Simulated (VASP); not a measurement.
# SiC (F-43m) in VASP: elastic constants with r2SCAN

Aim: the elastic constants of SiC with r2SCAN.

Program: VASP 6.6.1. These are calculated values, not measurements. Logs are shortened: lines on timing, memory, paths and dates and some standing lists are left out, and cuts for length are marked.

### 1 The cell of the first run

Symmetry: F-43m, No. 216, cubic system. The conventional cell has a = 4.203 Å, b = 4.203 Å, c = 4.203 Å, α = 90.00°, β = 90.00°, γ = 90.00°. Si (site symmetry -43m) has 4 C at 1.82 Å within 2.4 Å. C (site symmetry -43m) has 4 Si at 1.82 Å within 2.4 Å.

### 2 Elastic constants, r2SCAN

INCAR reads:

```
PREC = Accurate ; ENCUT = 600
EDIFF = 1E-8 ; ISMEAR = 0
SIGMA = 0.01 ; LREAL = False
LASPH = True ; NELM = 80
ALGO = Normal ; ISIF = 3
LWAVE = False ; LCHARG = False
METAGGA = R2SCAN ; LMIXTAU = True
IBRION = 6 ; NFREE = 2
POTIM = 0.015 ; NSW = 1
```

KPOINTS reads:

```
regular mesh
0
Gamma
  10 10 10
```

POSCAR reads:

```
SiC
1.0
    0.0000000000      2.1014697278      2.1014697278
    2.1014697278      0.0000000000      2.1014697278
    2.1014697278      2.1014697278      0.0000000000
Si C
1 1
Direct
    0.0000000000      0.0000000000      0.0000000000
    0.7500000000      0.7500000000      0.7500000000
```

Potentials or basis: VASP PAW PBE potentials, release 64 (Si, C).

Started as:

```sh
cat potpaw_PBE.64/Si/POTCAR potpaw_PBE.64/C/POTCAR > POTCAR
mpirun -np 1 vasp_std > vasp.out
```

OUTCAR:

```text
PREC = Accurate
   ENCUT = 600
   EDIFF = 1E-8
   ISMEAR = 0
   LREAL = False
   LASPH = True
   NELM = 80
   ISIF = 3
   METAGGA = R2SCAN
   IBRION = 6
   NFREE = 2
   POTIM = 0.015
   NSW = 1

 ion  position               nearest neighbor table
   1  0.000  0.000  0.000-   2 1.82   2 1.82   2 1.82   2 1.82
   2  0.750  0.750  0.750-   1 1.82   1 1.82   1 1.82   1 1.82

  LATTYP: Found a face centered cubic cell.
 ALAT       =     4.2029394556

  Lattice vectors:

 A1 = (   0.0000000000,   2.1014697278,   2.1014697278)
 A2 = (   2.1014697278,   0.0000000000,   2.1014697278)
 A3 = (   2.1014697278,   2.1014697278,   0.0000000000)

Analysis of symmetry for initial positions (statically):
=====================================================================
 Subroutine PRICEL returns:
 Original cell was already a primitive cell.

 Routine SETGRP: Setting up the symmetry group for a
 face centered cubic supercell.

 Subroutine GETGRP returns: Found 24 space group operations
 (whereof 24 operations were pure point group operations)
 out of a pool of 48 trial point group operations.

The static configuration has the point symmetry T_d .

Analysis of symmetry for dynamics (positions and initial velocities):
=====================================================================
 Subroutine PRICEL returns:
 Original cell was already a primitive cell.

 Routine SETGRP: Setting up the symmetry group for a
 face centered cubic supercell.

 Subroutine GETGRP returns: Found 24 space group operations
 (whereof 24 operations were pure point group operations)
 out of a pool of 48 trial point group operations.

The dynamic configuration has the point symmetry T_d .

 Subroutine INISYM returns: Found 24 space group operations
 (whereof 24 operations are pure point group operations),
 and found     1 'primitive' translations

----------------------------------------------------------------------------------------

                                     Primitive cell

  volume of cell :      18.5609

  direct lattice vectors                    reciprocal lattice vectors
     0.000000000  2.101469728  2.101469728    -0.237928719  0.237928719  0.237928719
     2.101469728  0.000000000  2.101469728     0.237928719 -0.237928719  0.237928719
     2.101469728  2.101469728  0.000000000     0.237928719  0.237928719 -0.237928719

  length of vectors
     2.971926990  2.971926990  2.971926990     0.412104630  0.412104630  0.412104630

  position of ions in fractional coordinates (direct lattice)
     0.000000000  0.000000000  0.000000000
     0.750000000  0.750000000  0.750000000

  ion indices of the primitive-cell ions
   primitive index   ion index
                 1           1
                 2           2

----------------------------------------------------------------------------------------

 KPOINTS: regular mesh

Automatic generation of k-mesh.
 Grid dimensions read from file:
 generate k-points for:   10   10   10

 Generating k-lattice:

  Cartesian coordinates                     Fractional coordinates (reciprocal lattice)
    -0.023792872  0.023792872  0.023792872     0.100000000  0.000000000  0.000000000
     0.023792872 -0.023792872  0.023792872     0.000000000  0.100000000  0.000000000
     0.023792872  0.023792872 -0.023792872     0.000000000  0.000000000  0.100000000

  Length of vectors
     0.041210463  0.041210463  0.041210463

  Shift w.r.t. Gamma in fractional coordinates (k-lattice)
     0.000000000  0.000000000  0.000000000

 Subroutine IBZKPT returns following result:
 ===========================================

 Found     47 irreducible k-points:

 Following reciprocal coordinates:
            Coordinates               Weight
  0.000000  0.000000  0.000000      1.000000
  0.100000  0.000000  0.000000      8.000000
[... 53 lines left out ...]
   NUPDOWN=      -1.0000    fix difference up-down
   EMIN   =  10.00;   EMAX   =-10.00  energy-range for DOS
   EFERMI =   0.00;   METHOD = LEGACY
   ISMEAR =     0;   SIGMA  =   0.01  broadening in eV -4-tet -1-fermi 0-gaus
   EFERMI_NEDOS =   21; number of points for ismear=-14 and -15
   IALGO  =     38    algorithm
   IMIX   =      4    mixing-type and parameters
     AMIX     =   0.40;   BMIX     =  1.00
     AMIX_MAG =   1.60;   BMIX_MAG =  1.00
  volume/ion in A,a.u.               =       9.28        62.63
  Fermi-wavevector in a.u.,A,eV,Ry     =   1.236626  2.336884 20.806624  1.529244
  Thomas-Fermi vector in A             =   2.371227
   LORBIT       =      0    0 simple, 1 ext, 2 COOP (PROOUT), +10 PAW based schemes
   METAGGA = R2SCAN    functional components
   LHFCALC =     F    Hartree Fock is set to
   AEXX    =    0.0000 exact exchange contribution
   IVDW    =     0    specifies the selected vdW correction
   LEPSILON=     F    determine dielectric tensor
   LRPA    =     F    only Hartree local field effects (RPA)
 finite differences with symmetry
 non-spin polarized calculation
 Gauss-broadening in eV      SIGMA  =   0.01
  energy-cutoff  :      600.00
  volume of cell :       18.56
 maximum number of plane-waves:       636
   NGX = 11   NGY = 11   NGZ = 11

--------------------------------------- Ionic step        1  -------------------------------------------

 number of electron       7.9999999 magnetization

 Free energy of the ion-electron system (eV)
  ---------------------------------------------------
  ext. energy  EPLUGINS =         0.00000000
  ---------------------------------------------------
  free energy    TOTEN  =       -19.15053867 eV

  energy without entropy =      -19.15053867  energy(sigma->0) =      -19.15053867

------------------------ aborting loop because EDIFF is reached ----------------------------------------

  FORCE on cell =-STRESS in cart. coord.  units (eV):
  Direction    XX          YY          ZZ          XY          YZ          ZX
  --------------------------------------------------------------------------------------
  -------------------------------------------------------------------------------------
  Total        3.4223470      3.4223470      3.4223470      0.0000000      0.0000000     -0.0000000
  in kB      295.4168198    295.4168198    295.4168198      0.0000000      0.0000000     -0.0000000
  external PRESSURE =     295.4168198 kB  Pullay stress =       0.0000000 kB
[... 89 lines left out ...]
  FREE ENERGIE OF THE ION-ELECTRON SYSTEM (eV)
  ---------------------------------------------------
  free  energy   TOTEN  =       -19.0924054735 eV

  energy  without entropy=      -19.0924054735  energy(sigma->0) =      -19.09240547

[... ionic steps 4 to 14 ...]

--------------------------------------- Ionic step       15  -------------------------------------------

 number of electron       7.9999999 magnetization

------------------------ aborting loop because EDIFF is reached ----------------------------------------
[... 67 lines left out ...]
--------------------------------------- Ionic step       17  -------------------------------------------

 number of electron       8.0000000 magnetization

 Free energy of the ion-electron system (eV)
  ---------------------------------------------------
  ext. energy  EPLUGINS =         0.00000000
  ---------------------------------------------------
  free energy    TOTEN  =       -19.14772949 eV

  energy without entropy =      -19.14772949  energy(sigma->0) =      -19.14772949

 E-fermi :   9.3582     XC(G=0): -12.4283

 val. band max:        9.3162376200   @ k =   0.0000   0.0000   0.0000
 cond. band min:      10.8872668937   @ k =   0.5000   0.5000   0.0000
 fundamental gap:      1.5710292738
 Fermi energy:         9.3582376496

 k-point     1 :       0.0000    0.0000    0.0000
  band No.  band energies     occupation
      1      -7.8293      2.00000
      2       9.1625      2.00000
      3       9.2406      2.00000
      4       9.3162      2.00000
      5      17.4568      0.00000
      6      17.9210      0.00000
      7      17.9478      0.00000
      8      17.9753      0.00000
[... 243 lines left out ...]
 k-point    24 :       0.4000    0.3000    0.0000
  band No.  band energies     occupation
      1      -4.2920      2.00000
      2       3.2885      2.00000
      3       5.7299      2.00000
      4       6.3289      2.00000
      5      12.6544      0.00000
      6      15.9114      0.00000
      7      23.0378      0.00000
      8      23.1487      0.00000

 [... further k-points ...]

------------------------ aborting loop because EDIFF is reached ----------------------------------------

  FORCE on cell =-STRESS in cart. coord.  units (eV):
  Direction    XX          YY          ZZ          XY          YZ          ZX
  --------------------------------------------------------------------------------------
  -------------------------------------------------------------------------------------
  Total        3.4212063      3.4294099      3.4294099      0.0000000     -0.2097004      0.0000000
  in kB      295.3183550    296.0264897    296.0264897      0.0000000    -18.1013282      0.0000000
  external PRESSURE =     295.7904448 kB  Pullay stress =       0.0000000 kB
[... 17 lines left out ...]
  FREE ENERGIE OF THE ION-ELECTRON SYSTEM (eV)
  ---------------------------------------------------
  free  energy   TOTEN  =       -19.1477294915 eV

  energy  without entropy=      -19.1477294915  energy(sigma->0) =      -19.14772949

 INTERNAL STRAIN TENSORS FROM STRAINED CELLS
 ============================================

 INTERNAL STRAIN TENSOR FOR ION    1 for displacements in x,y,z  (eV/Angst):
          X           Y           Z          XY          YZ          ZX
  --------------------------------------------------------------------------------
  x    -0.00000    -0.00000     0.00000     0.00000   -13.98387    -0.00000
  y    -0.00000    -0.00000     0.00000    -0.00000     0.00000   -13.98345
  z    -0.00000    -0.00000     0.00000   -13.98124     0.00000    -0.00000

 INTERNAL STRAIN TENSORS FROM DISPLACED ATOMS
 ============================================

 INTERNAL STRAIN TENSOR FOR ION    1 for displacements in x,y,z  (eV/Angst):
          X           Y           Z          XY          YZ          ZX
  --------------------------------------------------------------------------------
  x    -0.00000     0.00000     0.00000     0.00000   -13.98240     0.00000
  y     0.00000    -0.00000     0.00000     0.00000     0.00000   -13.98240
  z     0.00000     0.00000    -0.00000   -13.98240     0.00000     0.00000

 INTERNAL STRAIN TENSOR FOR ION    2 for displacements in x,y,z  (eV/Angst):
          X           Y           Z          XY          YZ          ZX
  --------------------------------------------------------------------------------
  x    -0.00000     0.00000     0.00000     0.00000    13.98011     0.00000
  y     0.00000    -0.00000     0.00000     0.00000     0.00000    13.98011
  z     0.00000     0.00000    -0.00000    13.98011     0.00000     0.00000

 Eigenvectors and eigenvalues of the dynamical matrix
 ----------------------------------------------------

   1 f  =   26.942372 THz   169.283919 2PiTHz  898.700808 cm-1   111.424649 meV
             X         Y         Z           dx          dy          dz
      0.000000  0.000000  0.000000    -0.547348    0.000000    0.000000
      3.152205  3.152205  3.152205     0.836905    0.000000    0.000000
[... 21 lines left out ...]
   6 f/i=    0.001000 THz     0.006281 2PiTHz    0.033346 cm-1     0.004134 meV
             X         Y         Z           dx          dy          dz
      0.000000  0.000000  0.000000     0.000000    0.000000    0.836905
      3.152205  3.152205  3.152205     0.000000    0.000000    0.547348

--------------------------------------------------------------------------------------------------------

 ELASTIC MODULI CONTR FROM IONIC RELAXATION (kBar)
 Direction    XX          YY          ZZ          XY          YZ          ZX
 --------------------------------------------------------------------------------
 XX          -0.0000     -0.0000     -0.0000     -0.0000     -0.0000     -0.0000
 YY          -0.0000     -0.0000     -0.0000     -0.0000     -0.0000     -0.0000
 ZZ          -0.0000     -0.0000     -0.0000     -0.0000     -0.0000     -0.0000
 XY          -0.0000     -0.0000     -0.0000   -675.2533      0.0000      0.0000
 YZ          -0.0000     -0.0000     -0.0000      0.0000   -675.2533      0.0000
 ZX          -0.0000     -0.0000     -0.0000      0.0000      0.0000   -675.2533
 --------------------------------------------------------------------------------

 TOTAL ELASTIC MODULI (kBar)
 Direction    XX          YY          ZZ          XY          YZ          ZX
 --------------------------------------------------------------------------------
 XX        4927.6798   2101.5806   2101.5806     -0.0000     -0.0000     -0.0000
 YY        2101.5806   4927.6798   2101.5806      0.0000      0.0000     -0.0000
 ZZ        2101.5806   2101.5806   4927.6798      0.0000      0.0000     -0.0000
 XY          -0.0000      0.0000      0.0000   3099.4180     -0.0000      0.0000
 YZ          -0.0000      0.0000      0.0000     -0.0000   3099.4180      0.0000
 ZX          -0.0000     -0.0000     -0.0000      0.0000      0.0000   3099.4180
 --------------------------------------------------------------------------------
```

It took 16 min on 1 thread of AMD EPYC 9R45 (Zen 5), shared host; peak memory 0.21 GiB.

What came out:

```yaml
Elastic_constants_C11_C12_C44: 522, 240, 310 GPa
Voigt_bulk_modulus: 334 GPa
Highest_phonon_frequency_at_Γ_LO-TO_splitting_left_out: 899 cm⁻¹
```

Phonon frequencies in cm⁻¹ (negative: imaginary):
| q point | frequencies |
| --- | --- |
| (0.000, 0.000, 0.000) | 0 0 0 899 899 899 |

Elastic tensor in Voigt notation (GPa, in the Cartesian axes of the cell as first typed):
```
522 240 240   0   0   0
240 522 240   0   0   0
240 240 522   0   0   0
  0   0   0 310   0   0
  0   0   0   0 310   0
  0   0   0   0   0 310
```

Clamped-ion elastic tensor (GPa):
```
522 240 240   0   0   0
240 522 240   0   0   0
240 240 522   0   0   0
  0   0   0 377   0   0
  0   0   0   0 377   0
  0   0   0   0   0 377
```

Note on the elastic constants: the cell is under a pressure of 29.5 GPa, the mean of the first three numbers on OUTCAR's first "in kB" line. With IBRION = 6, VASP's tables follow a convention in which the nine constants of the upper-left block (C11, C12, …, C33) lack the cell's pressure, while stability, moduli and sound speeds follow from the slopes of stress against strain, which include it. So 29.5 GPa was added to those nine, and the others, such as C44, are unchanged. That makes C11 522 GPa in place of 493, and the Voigt bulk modulus 334 GPa in place of 304. The table in the OUTCAR excerpt is as VASP printed it.

Caveat: the cell is under stress, which shifts elastic constants; the PAW data sets were made with another functional, which shifts forces and pressure a little.
